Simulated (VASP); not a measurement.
SnTe, 2 atoms in the cell. The typed cell holds 2 atoms: a = 4.456 Å, b = 4.456 Å, c = 4.456 Å, α = 60.00°, β = 60.00°, γ = 60.00°. 

| Quantity | Value |
| --- | --- |
| Program | VASP 6.6.1 |
| Task | single point |
| Functional | PBE |
| Dispersion | D4 |
| Potentials or basis | VASP PAW PBE potentials, release 64 (Sn_d, Te) |
| Cutoff | 500 eV |
| k mesh | 4 × 4 × 4 |
| Occupations | methfessel-paxton, width 0.0127 eV |
| Spin | no spin polarisation |
| Dipole correction | no |
| Further INCAR settings | ALGO = Normal; EDIFF = 1e-06; NBANDS = 17 |

Potentials or basis: VASP PAW PBE potentials, release 64 (Sn_d, Te).

Run with:

```console
$ cat potpaw_PBE.64/Sn_d/POTCAR potpaw_PBE.64/Te/POTCAR > POTCAR
$ mpirun -np 1 vasp_std > vasp.out
```

Hardware: 1 thread of Intel Xeon 8481C, on a shared host.

Problem. How long does it take, and how much memory?

Solution. Wall time 24 s on 1 thread of Intel Xeon 8481C (shared host), peak memory 0.2 GiB. Counts: scf iterations 12, k points 36.
